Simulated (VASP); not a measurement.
Input of a VASP 6.6.1 run:

The input INCAR:

```
SYSTEM = LiSi15C15
ALGO = Normal
EDIFF = 1E-6
ENCUT = 650
GGA = PE
GGA_COMPAT = .False.
ISIF = 2
ISMEAR = -1
LASPH = .True.
LCHARG = .True.
LELF = .True.
LREAL = Auto
LVHAR = .True.
LWAVE = .False.
NBANDS = 82
NELECT = 122.0
NELM = 120
PREC = Accurate
SIGMA = 0.01
```

File KPOINTS:

```
k-points
0
Gamma
  1 1 1
  0 0 0
```

File POSCAR:

```
LiSi15C15
1.0
   -4.3797049997      4.3797049997     -4.3797049997
    4.3797049997      4.3797049997      4.3797049997
    4.3797049997     -4.3797049997     -4.3797049997
Si Li C
15 1 15
Direct
   -0.0029868249     -0.0024490340      0.7407375049
    0.0001685985      0.2506568389      0.4989256252
    0.0005505322      0.4994740974      0.2503351822
   -0.0022832176      0.7405890741     -0.0022314272
    0.2500682676      0.0008659401      0.4988247787
    0.2497574575      0.4989529443      0.0012406818
    0.2504337059      0.7499938433      0.7499011638
    0.4988475368      0.0012726982      0.2502574300
    0.4984336226      0.2503303337      0.0012054279
    0.4996985021      0.5003923562      0.7498856279
    0.4989307175      0.7492133999      0.4992813470
    0.7399972114     -0.0016965382     -0.0022413921
    0.7494481277      0.2510977527      0.7499491746
    0.7484447314      0.4994276022      0.4991295390
    0.7497862778      0.7503649725      0.2510981894
    0.2225990384      0.2228578814      0.2211959098
   -0.0014557455      0.2502355497      0.7533600342
    0.0021676585      0.5018878334      0.5015936110
   -0.0014196183      0.7537335671      0.2500426252
    0.2496713878     -0.0008419329      0.7532662893
    0.2507057264      0.2514690544      0.5252150403
    0.2501203767      0.5236707768      0.2511669824
    0.2498657079      0.7533483177     -0.0009026826
    0.5012837570      0.0028695558      0.5015540594
    0.5228645410      0.2507323207      0.2510682649
    0.5011301006      0.5017381624      0.0030430660
    0.5014060351      0.7501743675      0.7498793818
    0.7530869994     -0.0008673603      0.2500100884
    0.7527314799      0.2504680142     -0.0009392820
    0.7494938344      0.5020981546      0.7498786610
    0.7491973380      0.7498270965      0.5015519468
```

Potentials or basis: VASP PAW PBE potentials, release 64 (Si, Li_sv, C).

The run is started by

```sh
$ cat potpaw_PBE.64/Si/POTCAR potpaw_PBE.64/Li_sv/POTCAR potpaw_PBE.64/C/POTCAR > POTCAR
$ mpirun -np 1 vasp_gam > vasp.out
```

What does it give for the largest force?

0.229 eV/Å.

Forces in eV/Å, atoms in the order of the input:
```
Si  -0.150  0.069  0.158
Si   0.100  0.027  0.131
Si   0.094 -0.140 -0.035
Si  -0.130 -0.154 -0.047
Si  -0.123  0.026 -0.098
Si  -0.161  0.082 -0.042
Si  -0.113  0.017 -0.019
Si   0.028 -0.147 -0.102
Si   0.049  0.072  0.163
Si   0.050 -0.032 -0.051
Si   0.069  0.050  0.020
Si   0.061 -0.149  0.127
Si   0.023  0.013  0.117
Si  -0.011  0.053 -0.078
Si   0.013 -0.104 -0.004
Li   0.054  0.048 -0.047
C    0.036 -0.092 -0.073
C   -0.134 -0.055  0.069
C    0.027  0.090  0.097
C    0.075 -0.094 -0.038
C   -0.038  0.117  0.027
C   -0.039 -0.044 -0.107
C    0.092  0.050  0.091
C   -0.069 -0.051  0.133
C    0.101 -0.040  0.046
C   -0.062 -0.124  0.057
C    0.054  0.158 -0.145
C   -0.095  0.097 -0.028
C   -0.093  0.053 -0.102
C    0.136  0.156 -0.059
C    0.156  0.050 -0.160
```

Caveat: the k points lie up to 1.01 Å⁻¹ apart, too coarse for converged energies, forces and pressures; the cell carries a net charge on a neutralising background, which shifts energy and pressure.

Run time: the PBE single point behind this (31 atoms in its input) needed 2.9 min (wall time) on one MPI rank of Intel Xeon 8481C. The host was shared, so the time is rough.
